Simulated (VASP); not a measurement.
Runs of VASP 6.6.1 on BaScO2F. The structure is that of space group P4/mmm (No. 123), or close to it. The cells are those of the table. 

```csv
cell,gap on the mesh (eV),pressure (GPa)
"a = 4.164, b = 4.164, c = 4.160 Å, 5 atoms",3.59,1.6
"a = 4.077, b = 4.077, c = 4.058 Å, 5 atoms",3.75,(b)
"a = 3.906, b = 3.906, c = 3.871 Å, 5 atoms",4.03,43.5
"a = 3.953, b = 3.953, c = 3.922 Å, 5 atoms",3.96,33.0
"a = 4.009, b = 4.009, c = 3.982 Å, 5 atoms",(a),22.6
```

Alike in all rows: task single point; level r2SCAN; potentials or basis VASP PAW PBE potentials, release 64 (Ba_sv, Sc_sv, O, F); no spin polarisation; k mesh 6 × 6 × 6; cutoff (eV) 520; smearing gaussian 0.01 eV.

Task: Estimate the missing entries.

Result: (a) 3.87; (b) 12.1.

Caveats: the PAW data sets were made with another functional, which shifts forces and pressure a little; spin-orbit coupling is left out, which moves the levels of the heavy elements; the cell stands under pressure (at least some runs).

A k mesh can miss the band edges, and the runs leave out spin-orbit coupling on Ba.

Run times: 5 timed runs behind this (r2SCAN single point; inputs of 5 atoms) took 3.3 to 3.8 min of wall time each (median 3.6 min), on one MPI rank of AMD EPYC 9R14 (Zen 4). Launch command: `mpirun -np 1 vasp_std > vasp.out`. The hosts were shared with other jobs, which can slow a run.
